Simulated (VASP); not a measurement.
Set up this calculation in VASP 6.6.1, as the native input.

```
Task                   : single point
Functional             : LDA
Potentials or basis    : VASP PAW LDA potentials, release 64 (Si)
Cutoff                 : 520 eV
k mesh                 : 14 × 14 × 14
Occupations            : gaussian, width 0.15 eV
Spin                   : no spin polarisation
Dipole correction      : no
Further INCAR settings : ALGO = Normal; EDIFF = 1e-07; NBANDS = 16
```

The structure of Si lies in POSCAR:

```
Si
1.0
    0.0000000000      2.6473542551      4.5885893296
    2.4320087322      0.0000000000      4.5885893296
    2.4320087322      2.6473542551      0.0000000000
Si
4
Direct
    0.7297169282      0.2702830718      0.7297169282
    0.2702830718      0.7297169282      0.2702830718
    0.7744251954      0.7744251954      0.2255748046
    0.2255748046      0.2255748046      0.7744251954
```

These files were run (other wordings do the same):

INCAR

```
PREC     = Accurate       # precision mode
ENCUT    = 520            # plane-wave cutoff, eV
EDIFF    = 1E-7           # SCF threshold, eV
ISMEAR   = 0              # smearing method
SIGMA    = 0.15           # smearing width, eV
LREAL    = False          # projectors in reciprocal space
LASPH    = True           # aspherical terms in the spheres
NELM     = 100            # most SCF steps
ALGO     = Normal         # electronic algorithm
ISIF     = 2              # what is computed and relaxed
LWAVE    = False          # write WAVECAR
LCHARG   = False          # write CHGCAR
GGA      = CA             # functional
NBANDS   = 16             # bands
```

KPOINTS

```
regular mesh
0
Gamma
  14 14 14
```

Potentials or basis: VASP PAW LDA potentials, release 64 (Si).

Command:

```sh
$ cat potpaw_LDA.64/Si/POTCAR > POTCAR
$ mpirun -np 1 vasp_std > vasp.out
```

It gave:

The pressure is 0.1 GPa, the largest force is 0.020 eV/Å and the band gap on the k mesh is zero (bands 8 and 9 overlap by 3.86 eV).

It took 7.7 min on 1 thread of Intel Xeon 8481C, on a shared host, peak memory 0.38 GiB.
